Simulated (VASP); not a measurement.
# SnSe (buck sheet) in VASP: further runs

SnSe (buck sheet) is run at these levels: PBE; tasks: single point.

All numbers are computed with VASP 6.6.1; they aren't measurements. Logs are shortened: lines on timing, memory, paths and dates and some standing lists are left out, and cuts for length are marked.

## 1. The cell of the first run

The cell holds a slab with vacuum, 2 atoms: a = 3.920 Å, b = 3.920 Å, c = 24.871 Å, α = 90.00°, β = 90.00°, γ = 120.00°.

## 2. Single point, PBE

INCAR reads:

```
ALGO     = Normal         # electronic algorithm
DIPOL    = 0.5 0.5 0.373
EDIFF    = 1E-7           # SCF threshold, eV
ENCUT    = 520            # plane-wave cutoff, eV
GGA      = PE             # functional
IDIPOL   = 3            
ISIF     = 2              # what is computed and relaxed
ISMEAR   = 0              # smearing method
LASPH    = T              # aspherical terms in the spheres
LCHARG   = F              # write CHGCAR
LDIPOL   = T            
LREAL    = F              # projectors in reciprocal space
LWAVE    = F              # write WAVECAR
NBANDS   = 17             # bands
NELM     = 100            # most SCF steps
PREC     = Accurate       # precision mode
SIGMA    = 0.02           # smearing width, eV
```

KPOINTS reads:

```
k-points
0
Gamma
  12 12 1
```

POSCAR reads:

```
SnSe
1.0
    3.9204912257      0.0000000000      0.0000000000
   -1.9602456128      3.3952449967      0.0000000000
    0.0000000000      0.0000000000     24.8712239200
Sn Se
1 1
Direct
    0.3333333333      0.6666666667      0.3414335154
    0.6666666667      0.3333333333      0.4038298468
```

Potentials or basis: VASP PAW PBE potentials, release 64 (Sn_d, Se).

Launch:

```sh
cat potpaw_PBE.64/Sn_d/POTCAR potpaw_PBE.64/Se/POTCAR > POTCAR
mpirun -np 1 vasp_std > vasp.out
```

OUTCAR:

```text
EDIFF = 1E-7
   ENCUT = 520
   GGA = PE
   ISIF = 2
   ISMEAR = 0
   LASPH = T
   LREAL = F
   NELM = 100
   PREC = Accurate

 ion  position               nearest neighbor table
   1  0.333  0.667  0.341-   2 2.74   2 2.74   2 2.74
   2  0.667  0.333  0.404-   1 2.74   1 2.74   1 2.74

  LATTYP: Found a hexagonal cell.
 ALAT       =     3.9204912257
 C/A-ratio  =     6.3439050079

  Lattice vectors:

 A1 = (   3.9204912257,   0.0000000000,   0.0000000000)
 A2 = (  -1.9602456128,   3.3952449967,   0.0000000000)
 A3 = (   0.0000000000,   0.0000000000,  24.8712239200)

Analysis of symmetry for initial positions (statically):
=====================================================================
 Subroutine PRICEL returns:
 Original cell was already a primitive cell.

 Routine SETGRP: Setting up the symmetry group for a
 hexagonal supercell.

 Subroutine GETGRP returns: Found  6 space group operations
 (whereof  6 operations were pure point group operations)
 out of a pool of 24 trial point group operations.

The static configuration has the point symmetry C_3v.

Analysis of symmetry for dynamics (positions and initial velocities):
=====================================================================
 Subroutine PRICEL returns:
 Original cell was already a primitive cell.

 Routine SETGRP: Setting up the symmetry group for a
 hexagonal supercell.

 Subroutine GETGRP returns: Found  6 space group operations
 (whereof  6 operations were pure point group operations)
 out of a pool of 24 trial point group operations.

The dynamic configuration has the point symmetry C_3v.

 Subroutine INISYM returns: Found  6 space group operations
 (whereof  6 operations are pure point group operations),
 and found     1 'primitive' translations

----------------------------------------------------------------------------------------

                                     Primitive cell

  volume of cell :     331.0616

  direct lattice vectors                    reciprocal lattice vectors
     3.920491226  0.000000000  0.000000000     0.255070077  0.147264778  0.000000000
    -1.960245613  3.395244997  0.000000000     0.000000000  0.294529556  0.000000000
     0.000000000  0.000000000 24.871223920     0.000000000  0.000000000  0.040207109

  length of vectors
     3.920491226  3.920491226 24.871223920     0.294529556  0.294529556  0.040207109

  position of ions in fractional coordinates (direct lattice)
     0.333333333  0.666666667  0.341433515
     0.666666667  0.333333333  0.403829847

  ion indices of the primitive-cell ions
   primitive index   ion index
                 1           1
                 2           2

----------------------------------------------------------------------------------------

 KPOINTS: k-points

Automatic generation of k-mesh.
 Grid dimensions read from file:
 generate k-points for:   12   12    1

 Generating k-lattice:

  Cartesian coordinates                     Fractional coordinates (reciprocal lattice)
     0.021255840  0.012272065  0.000000000     0.083333333  0.000000000  0.000000000
     0.000000000  0.024544130  0.000000000     0.000000000  0.083333333  0.000000000
     0.000000000  0.000000000  0.040207109     0.000000000  0.000000000  1.000000000

  Length of vectors
     0.024544130  0.024544130  0.040207109

  Shift w.r.t. Gamma in fractional coordinates (k-lattice)
     0.000000000  0.000000000  0.000000000

 Subroutine IBZKPT returns following result:
 ===========================================

 Found     19 irreducible k-points:

 Following reciprocal coordinates:
            Coordinates               Weight
  0.000000  0.000000  0.000000      1.000000
  0.083333 -0.000000  0.000000      6.000000
  0.166667 -0.000000  0.000000      6.000000
  0.250000 -0.000000  0.000000      6.000000
  0.333333 -0.000000  0.000000      6.000000
  0.416667  0.000000  0.000000      6.000000
[... 11 lines left out ...]
  0.333333  0.250000  0.000000     12.000000
  0.333333  0.333333  0.000000      2.000000
   k-points           NKPTS =     19   k-points in BZ     NKDIM =     19   number of bands    NBANDS=     17
   number of dos      NEDOS =    301   number of ions     NIONS =      2
   total plane-waves  NPLWV = 172800
   dimension x,y,z NGX =    30 NGY =   30 NGZ =  192
   dimension x,y,z NGXF=    60 NGYF=   60 NGZF=  384
   ions per type =               1   1
   NGX,Y,Z   is equivalent  to a cutoff of  12.72, 12.72, 12.83 a.u.
   NGXF,Y,Z  is equivalent  to a cutoff of  25.44, 25.44, 25.67 a.u.
 SYSTEM =  unknown system
   PREC   = accura    normal or accurate (medium, high low for compatibility)
   ISTART =      0    job   : 0-new  1-cont  2-samecut
   ICHARG =      2    charge: 1-file 2-atom 10-const
   ISPIN  =      1    spin polarized calculation?
   LNONCOLLINEAR =      F non collinear calculations
   LSORBIT =      F    spin-orbit coupling
   LASPH  =      T    aspherical Exc in radial PAW
   ENCUT  =  520.0 eV  38.22 Ry    6.18 a.u.   7.29  7.29 46.24*2*pi/ulx,y,z
   NELM   =    100;   NELMIN=  2; NELMDL= -5     # of ELM steps
   EDIFF  = 0.1E-06   stopping-criterion for ELM
   LREAL  =      F    real-space projection
   EDIFFG = 0.1E-05   stopping-criterion for IOM
   NSW    =      0    number of steps for IOM
   IBRION =     -1    ionic relax: 0-MD 1-quasi-New 2-CG
   NFREE  =      0    steps in history (QN), initial steepest desc. (CG)
   ISIF   =      2    stress and relaxation
   ISYM   =      2    0-nonsym 1-usesym 2-fastsym
   POTIM  = 0.5000    time-step for ionic-motion
   TEBEG  =    0.0;   TEEND  =   0.0 temperature during run
   PSTRESS=    0.0 pullay stress
   NELECT =      20.0000    total number of electrons
   NUPDOWN=      -1.0000    fix difference up-down
   EMIN   =  10.00;   EMAX   =-10.00  energy-range for DOS
   EFERMI =   0.00;   METHOD = LEGACY
   ISMEAR =     0;   SIGMA  =   0.02  broadening in eV -4-tet -1-fermi 0-gaus
   EFERMI_NEDOS =   21; number of points for ismear=-14 and -15
   IALGO  =     38    algorithm
   IMIX   =      4    mixing-type and parameters
     AMIX     =   0.40;   BMIX     =  1.00
     AMIX_MAG =   1.60;   BMIX_MAG =  1.00
  volume/ion in A,a.u.               =     165.53      1117.06
  Fermi-wavevector in a.u.,A,eV,Ry     =   0.642365  1.213894  5.614211  0.412633
  Thomas-Fermi vector in A             =   1.709011
   LORBIT       =      0    0 simple, 1 ext, 2 COOP (PROOUT), +10 PAW based schemes
   GGA     = PE    functional components
   LHFCALC =     F    Hartree Fock is set to
   AEXX    =    0.0000 exact exchange contribution
   IVDW    =     0    specifies the selected vdW correction
   LEPSILON=     F    determine dielectric tensor
   LRPA    =     F    only Hartree local field effects (RPA)
 non-spin polarized calculation
 Gauss-broadening in eV      SIGMA  =   0.02
  energy-cutoff  :      520.00
  volume of cell :      331.06
 maximum number of plane-waves:      8967
 NGX is ok and might be reduce to    30
   NGX = 15   NGY = 15   NGZ = 93

 number of electron      20.0000003 magnetization

 dipolmoment           0.000000      0.000000      0.062610 electrons x Angstroem

 Free energy of the ion-electron system (eV)
  ---------------------------------------------------
  ext. energy  EPLUGINS =         0.00000000
  ---------------------------------------------------
  free energy    TOTEN  =        -8.01412926 eV

  energy without entropy =       -8.01412926  energy(sigma->0) =       -8.01412926

 E-fermi :  -3.9426     XC(G=0):  -2.1215

 val. band max:       -4.0925841540   @ k =   0.1667   0.0833   0.0000
 cond. band min:      -1.8570622378   @ k =   0.4167   0.0000   0.0000
 fundamental gap:      2.2355219163
 Fermi energy:        -3.9425817142

 k-point     1 :       0.0000    0.0000    0.0000
  band No.  band energies     occupation
      1     -24.5063      2.00000
      2     -24.5063      2.00000
      3     -24.4277      2.00000
      4     -24.4277      2.00000
      5     -24.4189      2.00000
      6     -16.6390      2.00000
[... 9 lines left out ...]
     16       1.7762      0.00000
     17       2.4192      0.00000

 k-point     2 :       0.0833   -0.0000    0.0000
  band No.  band energies     occupation
      1     -24.5071      2.00000
      2     -24.5040      2.00000
      3     -24.4295      2.00000
      4     -24.4280      2.00000
      5     -24.4174      2.00000
      6     -16.5855      2.00000
[... 9 lines left out ...]
     16       1.8730      0.00000
     17       2.5128      0.00000

 k-point     3 :       0.1667   -0.0000    0.0000
  band No.  band energies     occupation
      1     -24.5096      2.00000
      2     -24.4975      2.00000
      3     -24.4342      2.00000
      4     -24.4288      2.00000
      5     -24.4135      2.00000
      6     -16.4321      2.00000
[... 9 lines left out ...]
     16       2.1161      0.00000
     17       2.7796      0.00000

 k-point     4 :       0.2500   -0.0000    0.0000
  band No.  band energies     occupation
      1     -24.5133      2.00000
      2     -24.4888      2.00000
      3     -24.4401      2.00000
      4     -24.4299      2.00000
      5     -24.4080      2.00000
      6     -16.2030      2.00000
[... 9 lines left out ...]
     16       2.5318      0.00000
     17       3.1694      0.00000
[... 243 lines left out ...]
      1     -24.5113      2.00000
      2     -24.4822      2.00000
      3     -24.4460      2.00000
      4     -24.4359      2.00000
      5     -24.3980      2.00000
      6     -15.6580      2.00000
[... 9 lines left out ...]
     16       3.8826      0.00000
     17       4.1869      0.00000

 k-point    18 :       0.3333    0.2500    0.0000
  band No.  band energies     occupation
      1     -24.5096      2.00000
      2     -24.4823      2.00000
      3     -24.4457      2.00000
      4     -24.4379      2.00000
      5     -24.3965      2.00000
      6     -15.5416      2.00000
[... 9 lines left out ...]
     16       4.3056      0.00000
     17       4.7691      0.00000

 k-point    19 :       0.3333    0.3333    0.0000
  band No.  band energies     occupation
      1     -24.5068      2.00000
      2     -24.4845      2.00000
      3     -24.4437      2.00000
      4     -24.4404      2.00000
      5     -24.3962      2.00000
      6     -15.4990      2.00000
[... 9 lines left out ...]
     16       4.6571      0.00000
     17       4.7097      0.00000

------------------------ aborting loop because EDIFF is reached ----------------------------------------

 vacuum level on the upper side and lower side of the slab       (xc-potential included)         0.409        -0.426

  FORCE on cell =-STRESS in cart. coord.  units (eV):
  Direction    XX          YY          ZZ          XY          YZ          ZX
  --------------------------------------------------------------------------------------
  -------------------------------------------------------------------------------------
  Total       -0.0290333     -0.0290333      0.0504340     -0.0000000      0.0000000      0.0000000
  in kB       -0.1405071     -0.1405071      0.2440760     -0.0000000      0.0000000      0.0000000
  external PRESSURE =      -0.0123128 kB  Pullay stress =       0.0000000 kB

 VOLUME and BASIS-vectors are now :
 -----------------------------------------------------------------------------
  energy-cutoff  :      520.00
  volume of cell :      331.06
      direct lattice vectors                 reciprocal lattice vectors
     3.920491226  0.000000000  0.000000000     0.255070077  0.147264778  0.000000000
    -1.960245613  3.395244997  0.000000000     0.000000000  0.294529556  0.000000000
     0.000000000  0.000000000 24.871223920     0.000000000  0.000000000  0.040207109

 POSITION                                       TOTAL-FORCE (eV/Angst)
 -----------------------------------------------------------------------------------
     -0.00000      2.26350      8.49187         0.000000      0.000000     -0.038767
      1.96025      1.13175     10.04374        -0.000000     -0.000000      0.038767
 -----------------------------------------------------------------------------------
    total drift:                                0.000000      0.000000      0.001068

  FREE ENERGIE OF THE ION-ELECTRON SYSTEM (eV)
  ---------------------------------------------------
  free  energy   TOTEN  =        -8.0141292634 eV

  energy  without entropy=       -8.0141292634  energy(sigma->0) =       -8.01412926

 vacuum level on the upper side and lower side of the slab         2.060         1.197
```

It took 2.9 min on 1 thread of Intel Xeon Platinum 8488C (Sapphire Rapids), shared host; peak memory 0.5 GiB.

What came out:

| Item | Value |
| --- | --- |
| Free energy | -8.0141 eV |
| Largest force | 0.039 eV/Å |
| Band gap on the k mesh | 2.24 eV, indirect (least direct gap 2.45 eV) |

Forces in eV/Å, atoms in the order of the input:
```
Sn   0.000  0.000 -0.039
Se   0.000  0.000  0.039
```

Levels at points of the mesh, in eV from the valence-band top:
| k point | band 7 | band 8 | band 9 | band 10 | band 11 | band 12 | band 13 | band 14 |
| --- | --- | --- | --- | --- | --- | --- | --- | --- |
| (0.00, 0.00, 0.00) | -5.67 | -0.22 | -0.22 | -0.20 | 2.34 | 4.81 | 4.81 | 5.05 |
| (0.50, 0.00, 0.00) | -6.09 | -2.49 | -1.31 | -0.67 | 2.27 | 3.85 | 4.94 | 6.49 |

Caveat: spin-orbit coupling is left out, which moves the levels of the heavy elements.

## 3. Single point, PBE

This run uses another cell than the first one, of 178.49 Å³/atom, 1.078 times its volume.

INCAR reads:

```
PREC = Accurate ; ENCUT = 520
EDIFF = 1E-6 ; ISMEAR = 0
SIGMA = 0.02 ; LREAL = F
LASPH = T ; NELM = 60
ALGO = Normal ; ISIF = 2
LWAVE = F ; LCHARG = F
LDIPOL = T ; IDIPOL = 3
DIPOL = 0.5 0.5 0.344 ; GGA = PE
NBANDS = 17
```

KPOINTS reads:

```
Automatic mesh
0
Gamma
  12 12 1
```

POSCAR reads:

```
SnSe
1.0
    3.9142621534      0.0000000000      0.0000000000
   -1.9571310767      3.3898504620      0.0000000000
    0.0000000000      0.0000000000     26.9037462601
Sn Se
1 1
Direct
    0.3333333333      0.6666666667      0.3155765143
    0.6666666667      0.3333333333      0.3733837436
```

Potentials or basis: VASP PAW PBE potentials, release 64 (Sn_d, Se).

Launch:

```sh
cat potpaw_PBE.64/Sn_d/POTCAR potpaw_PBE.64/Se/POTCAR > POTCAR
mpirun -np 1 vasp_std > vasp.out
```

OUTCAR:

```text
PREC = Accurate
   ENCUT = 520
   EDIFF = 1E-6
   ISMEAR = 0
   LREAL = F
   LASPH = T
   NELM = 60
   ISIF = 2
   GGA = PE

 ion  position               nearest neighbor table
   1  0.333  0.667  0.316-   2 2.74   2 2.74   2 2.74
   2  0.667  0.333  0.373-   1 2.74   1 2.74   1 2.74

  LATTYP: Found a hexagonal cell.
 ALAT       =     3.9142621534
 C/A-ratio  =     6.8732612190

  Lattice vectors:

 A1 = (   3.9142621534,   0.0000000000,   0.0000000000)
 A2 = (  -1.9571310767,   3.3898504620,   0.0000000000)
 A3 = (   0.0000000000,   0.0000000000,  26.9037462601)

Analysis of symmetry for initial positions (statically):
=====================================================================
 Subroutine PRICEL returns:
 Original cell was already a primitive cell.

 Routine SETGRP: Setting up the symmetry group for a
 hexagonal supercell.

 Subroutine GETGRP returns: Found  6 space group operations
 (whereof  6 operations were pure point group operations)
 out of a pool of 24 trial point group operations.

The static configuration has the point symmetry C_3v.

[... 162 lines left out ...]
 cond. band min:      -1.9785715003   @ k =   0.4167   0.0000   0.0000
 fundamental gap:      2.2406355290
 Fermi energy:        -4.0729619970

 k-point     1 :       0.0000    0.0000    0.0000
  band No.  band energies     occupation
      1     -24.6255      2.00000
      2     -24.6255      2.00000
      3     -24.5461      2.00000
      4     -24.5461      2.00000
      5     -24.5374      2.00000
      6     -16.7677      2.00000
[... 357 lines left out ...]
      4     -24.5590      2.00000
      5     -24.5144      2.00000
      6     -15.6185      2.00000
[... 9 lines left out ...]
     16       4.5524      0.00000
     17       4.6089      0.00000

------------------------ aborting loop because EDIFF is reached ----------------------------------------

 vacuum level on the upper side and lower side of the slab       (xc-potential included)         0.409        -0.421

  FORCE on cell =-STRESS in cart. coord.  units (eV):
  Direction    XX          YY          ZZ          XY          YZ          ZX
  --------------------------------------------------------------------------------------
  -------------------------------------------------------------------------------------
  Total        0.0051302      0.0051302      0.0395401      0.0000000      0.0000000     -0.0000000
  in kB        0.0230249      0.0230249      0.1774620      0.0000000      0.0000000     -0.0000000
  external PRESSURE =       0.0745040 kB  Pullay stress =       0.0000000 kB

 VOLUME and BASIS-vectors are now :
 -----------------------------------------------------------------------------
  energy-cutoff  :      520.00
  volume of cell :      356.98
      direct lattice vectors                 reciprocal lattice vectors
     3.914262153  0.000000000  0.000000000     0.255475990  0.147499132  0.000000000
    -1.957131077  3.389850462  0.000000000     0.000000000  0.294998264  0.000000000
     0.000000000  0.000000000 26.903746260     0.000000000  0.000000000  0.037169545

 POSITION                                       TOTAL-FORCE (eV/Angst)
 -----------------------------------------------------------------------------------
     -0.00000      2.25990      8.49019        -0.000000      0.000000     -0.033086
      1.95713      1.12995     10.04542         0.000000     -0.000000      0.033086
 -----------------------------------------------------------------------------------
    total drift:                               -0.000000     -0.000000     -0.000978

  FREE ENERGIE OF THE ION-ELECTRON SYSTEM (eV)
  ---------------------------------------------------
  free  energy   TOTEN  =        -8.0142416133 eV

  energy  without entropy=       -8.0142416133  energy(sigma->0) =       -8.01424161

 vacuum level on the upper side and lower side of the slab         1.974         1.127
```

OSZICAR:

```text
N       E                     dE             d eps       ncg     rms          rms(c)
DAV:   1     0.113118595972E+03    0.11312E+03   -0.82886E+03   782   0.849E+02
DAV:   2     0.488903607352E+01   -0.10823E+03   -0.10514E+03   835   0.189E+02
DAV:   3    -0.789639708528E+01   -0.12785E+02   -0.12706E+02   838   0.707E+01
[... 12 lines left out ...]
DAV:  16    -0.801421734588E+01   -0.26736E-04   -0.11520E-06   584   0.504E-03    0.849E-04
DAV:  17    -0.801423004068E+01   -0.12695E-04   -0.20274E-07   591   0.134E-03    0.409E-04
DAV:  18    -0.801423571449E+01   -0.56738E-05   -0.22528E-07   583   0.179E-03    0.214E-04
DAV:  19    -0.801424074138E+01   -0.50269E-05   -0.15126E-07   575   0.793E-04    0.118E-04
DAV:  20    -0.801424161327E+01   -0.87189E-06   -0.11619E-08   582   0.360E-04
   1 F= -.80142416E+01 E0= -.80142416E+01  d E =-.435032E-26
```

stdout:

```text
POSCAR found type information on POSCAR SnSe
 POSCAR found :  2 types and       2 ions
 scaLAPACK will be used
 LDA part: xc-table for (Slater+PW92), standard interpolation
 POSCAR, INCAR and KPOINTS ok, starting setup
 FFT: planning ... GRIDC
 FFT: planning ... GRID_SOFT
 FFT: planning ... GRID
 WAVECAR not read
 entering main loop
```

Run time: 2.9 min. Hardware: 1 thread of Intel Xeon Platinum 8488C (Sapphire Rapids), shared host; peak memory 0.47 GiB.

What came out:

| Quantity | Value |
| --- | --- |
| Free energy | -8.0142 eV |
| Largest force | 0.033 eV/Å |
| Band gap on the k mesh | 2.24 eV, indirect (least direct gap 2.46 eV) |

Forces on the atoms (eV/Å):
```
Sn   0.000  0.000 -0.033
Se   0.000  0.000  0.033
```

Levels at points of the mesh, in eV from the valence-band top:
| k point | band 8 | band 9 | band 10 | band 11 | band 12 | band 13 |
| --- | --- | --- | --- | --- | --- | --- |
| (0.00, 0.00, 0.00) | -0.20 | -0.20 | -0.20 | 2.37 | 4.83 | 4.83 |
| (0.50, 0.00, 0.00) | -2.50 | -1.29 | -0.67 | 2.28 | 3.85 | 4.95 |

Caveat: spin-orbit coupling is left out, which moves the levels of the heavy elements.

[end of part 1 of 2]
